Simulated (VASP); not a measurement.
Wanted: the native input for a VASP 6.6.1 run.

```yaml
Task: single point
Functional: PBE
Potentials_or_basis: VASP PAW PBE potentials, release 64 (Se, Mg)
Cutoff: 600 eV
k_mesh: 8 × 8 × 8
Occupations: gaussian, width 0.027 eV
Spin: no spin polarisation
Dipole_correction: no
Further_INCAR_settings: ALGO = Normal; EDIFF = 1e-06; NBANDS = 11
```

The structure of MgSe lies in POSCAR:

```
MgSe
1.0
    0.0000000000      2.7255000000      2.7255000000
    2.7255000000      0.0000000000      2.7255000000
    2.7255000000      2.7255000000      0.0000000000
Se Mg
1 1
Direct
    0.5000000000      0.5000000000      0.5000000000
    0.0000000000      0.0000000000      0.0000000000
```

These files were run (other wordings do the same):

INCAR

```
  PREC = Accurate
  ENCUT = 600
  EDIFF = 1E-6
  ISMEAR = 0
  SIGMA = 0.027000000000000003
  LREAL = F
  LASPH = T
  NELM = 120
  ALGO = Normal
  ISIF = 2
  LWAVE = F
  LCHARG = F
  GGA = PE
  NBANDS = 11
  GGA_COMPAT = F
```

KPOINTS

```
regular mesh
0
Gamma
  8 8 8
```

Potentials or basis: VASP PAW PBE potentials, release 64 (Se, Mg).

The run is started by

```bash
$ cat potpaw_PBE.64/Se/POTCAR potpaw_PBE.64/Mg/POTCAR > POTCAR
$ mpirun -np 1 vasp_std > vasp.out
```

Results of the run:

| Item | Value |
| --- | --- |
| Pressure | 1.9 GPa |
| Band gap on the k mesh | 1.80 eV, indirect (least direct gap 2.60 eV) |

Run time: 11 s on 1 thread of Intel(R) Xeon(R) Platinum 8488C (Sapphire Rapids), on a shared host, peak memory 0.17 GiB.
